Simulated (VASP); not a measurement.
# RaSe: single point with PBEsol

Crystal: RaSe.

```xyz
2
Lattice="4.3457 0.0000 0.0000 0.0000 4.3457 0.0000 0.0000 0.0000 4.3457" Properties=species:S:1:pos:R:3 pbc="T T T"
Ra    0.0000    0.0000    0.0000
Se    2.1729    2.1729    2.1729
```

| Quantity | Value |
| --- | --- |
| Program | VASP 6.6.1 |
| Task | single point |
| Functional | PBEsol |
| Potentials or basis | VASP PAW PBE potentials, release 64 (Ra_sv, Se) |
| Cutoff | 520 eV |
| k mesh | 4 × 4 × 4 |
| Occupations | gaussian, width 0.05 eV |
| Spin | no spin polarisation |

| Quantity | Value |
| --- | --- |
| Pressure | -5.8 GPa |
| Band gap on the k mesh | 1.20 eV (least direct gap 1.33 eV) |

Levels at points of the mesh, in eV from the valence-band top:
| k point | band 4 | band 5 | band 6 | band 7 | band 8 | band 9 | band 10 | band 11 | band 12 | band 13 |
| --- | --- | --- | --- | --- | --- | --- | --- | --- | --- | --- |
| (0.00, 0.00, 0.00) | -11.13 | -10.98 | -0.13 | -0.13 | -0.13 | 1.20 | 1.76 | 1.76 | 6.07 | 6.07 |
| (0.50, 0.00, 0.00) | -11.07 | -10.21 | -2.51 | -0.44 | -0.44 | 2.54 | 4.84 | 5.14 | 5.15 | 6.21 |
| (0.50, 0.50, 0.00) | -11.03 | -10.71 | -1.16 | -1.16 | 0.00 | 1.67 | 2.85 | 4.19 | 4.19 | 7.21 |
| (0.50, 0.50, 0.50) | -11.49 | -10.56 | -1.95 | -1.95 | -1.95 | 5.92 | 5.92 | 5.92 | 6.34 | 6.34 |

It took 15 s on 1 thread of Intel(R) Xeon(R) Platinum 8488C (Sapphire Rapids) (shared host), peak memory 0.18 GiB.

Caveat: the cell stands under tension; the PAW data sets were made with another functional, which shifts forces and pressure a little; spin-orbit coupling is left out, which moves the levels of the heavy elements. A k mesh can miss the band edges.
